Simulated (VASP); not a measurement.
Input of a VASP 6.6.1 run:

The input POSCAR:

```
InAs
1.0
   12.1746750000      0.0000000000      0.0000000000
    0.0000000000     12.1746750000      0.0000000000
    0.0000000000      0.0000000000     12.1746750000
In As
32 32
Direct
    0.0000000000      0.0000000000      0.0000000000
    0.0000000000      0.0000000000      0.5000000000
    0.0000000000      0.5000000000      0.0000000000
    0.0000000000      0.5000000000      0.5000000000
    0.5000000000      0.0000000000      0.0000000000
    0.5000000000      0.0000000000      0.5000000000
    0.5000000000      0.5000000000      0.0000000000
    0.5000000000      0.5000000000      0.5000000000
    0.2500000000      0.2500000000      0.0000000000
    0.2500000000      0.2500000000      0.5000000000
    0.2500000000      0.7500000000      0.0000000000
    0.2500000000      0.7500000000      0.5000000000
    0.7500000000      0.2500000000      0.0000000000
    0.7500000000      0.2500000000      0.5000000000
    0.7500000000      0.7500000000      0.0000000000
    0.7500000000      0.7500000000      0.5000000000
    0.2500000000      0.0000000000      0.2500000000
    0.2500000000      0.0000000000      0.7500000000
    0.2500000000      0.5000000000      0.2500000000
    0.2500000000      0.5000000000      0.7500000000
    0.7500000000      0.0000000000      0.2500000000
    0.7500000000      0.0000000000      0.7500000000
    0.7500000000      0.5000000000      0.2500000000
    0.7500000000      0.5000000000      0.7500000000
    0.0000000000      0.2500000000      0.2500000000
    0.0000000000      0.2500000000      0.7500000000
    0.0000000000      0.7500000000      0.2500000000
    0.0000000000      0.7500000000      0.7500000000
    0.5000000000      0.2500000000      0.2500000000
    0.5000000000      0.2500000000      0.7500000000
    0.5000000000      0.7500000000      0.2500000000
    0.5000000000      0.7500000000      0.7500000000
    0.1250000000      0.1250000000      0.1250000000
    0.1250000000      0.1250000000      0.6250000000
    0.1250000000      0.6250000000      0.1250000000
    0.1250000000      0.6250000000      0.6250000000
    0.6250000000      0.1250000000      0.1250000000
    0.6250000000      0.1250000000      0.6250000000
    0.6250000000      0.6250000000      0.1250000000
    0.6250000000      0.6250000000      0.6250000000
    0.3750000000      0.3750000000      0.1250000000
    0.3750000000      0.3750000000      0.6250000000
    0.3750000000      0.8750000000      0.1250000000
    0.3750000000      0.8750000000      0.6250000000
    0.8750000000      0.3750000000      0.1250000000
    0.8750000000      0.3750000000      0.6250000000
    0.8750000000      0.8750000000      0.1250000000
    0.8750000000      0.8750000000      0.6250000000
    0.3750000000      0.1250000000      0.3750000000
    0.3750000000      0.1250000000      0.8750000000
    0.3750000000      0.6250000000      0.3750000000
    0.3750000000      0.6250000000      0.8750000000
    0.8750000000      0.1250000000      0.3750000000
    0.8750000000      0.1250000000      0.8750000000
    0.8750000000      0.6250000000      0.3750000000
    0.8750000000      0.6250000000      0.8750000000
    0.1250000000      0.3750000000      0.3750000000
    0.1250000000      0.3750000000      0.8750000000
    0.1250000000      0.8750000000      0.3750000000
    0.1250000000      0.8750000000      0.8750000000
    0.6250000000      0.3750000000      0.3750000000
    0.6250000000      0.3750000000      0.8750000000
    0.6250000000      0.8750000000      0.3750000000
    0.6250000000      0.8750000000      0.8750000000
```

INCAR.step1

```
SYSTEM = InAs
ALGO     = Normal         ! electronic algorithm
EDIFF    = 1E-5           ! SCF threshold, eV
ENCUT    = 400            ! plane-wave cutoff, eV
GGA      = PE             ! functional
GGA_COMPAT= .FALSE.      
ISIF     = 2              ! what is computed and relaxed
ISMEAR   = -1             ! smearing method
LASPH    = .TRUE.         ! aspherical terms in the spheres
LREAL    = Auto         
LWAVE    = .TRUE.         ! write WAVECAR
NBANDS   = 326            ! bands
NCORE    = 2            
NELM     = 120            ! most SCF steps
PREC     = Accurate       ! precision mode
SIGMA    = 0.05           ! smearing width, eV
```

The input INCAR.step2:

```
SYSTEM = InAs
ALGO     = Normal         ! electronic algorithm
EDIFF    = 1E-6           ! SCF threshold, eV
ENCUT    = 400            ! plane-wave cutoff, eV
GGA      = PE             ! functional
GGA_COMPAT= .FALSE.      
HFSCREEN = 0.2079         ! screening, 1/A
ISIF     = 2              ! what is computed and relaxed
ISMEAR   = -1             ! smearing method
ISTART   = 1            
LASPH    = .TRUE.         ! aspherical terms in the spheres
LCHARG   = .TRUE.         ! write CHGCAR
LELF     = .TRUE.         ! ELF
LHFCALC  = .TRUE.         ! exact exchange
LREAL    = Auto         
LVHAR    = .TRUE.       
LWAVE    = .FALSE.        ! write WAVECAR
NBANDS   = 326            ! bands
NELM     = 120            ! most SCF steps
PREC     = Accurate       ! precision mode
PRECFOCK = Fast         
SIGMA    = 0.05           ! smearing width, eV
```

Contents of KPOINTS:

```
k-points
0
G
  1 1 1
  0 0 0
```

Potentials or basis: VASP PAW PBE potentials, release 64 (In_d, As).

Run with:

```sh
$ cat potpaw_PBE.64/In_d/POTCAR potpaw_PBE.64/As/POTCAR > POTCAR
$ cp INCAR.step1 INCAR
$ mpirun -np 4 vasp_gam > vasp.out
$ cp INCAR.step2 INCAR
$ mpirun -np 4 vasp_gam > vasp.out
```

**Question.** What does it give for the pressure?

**Answer.** 0.6 GPa.

Caveat: the k points lie up to 0.52 Å⁻¹ apart; the PAW data sets were made with another functional, which shifts forces and pressure a little.

The HSE06 single point behind this (64 atoms in its input) took 44 min (wall time) on 4 MPI ranks of Intel Xeon Platinum 8259CL (Skylake/Cascade Lake). The host was shared with other jobs.
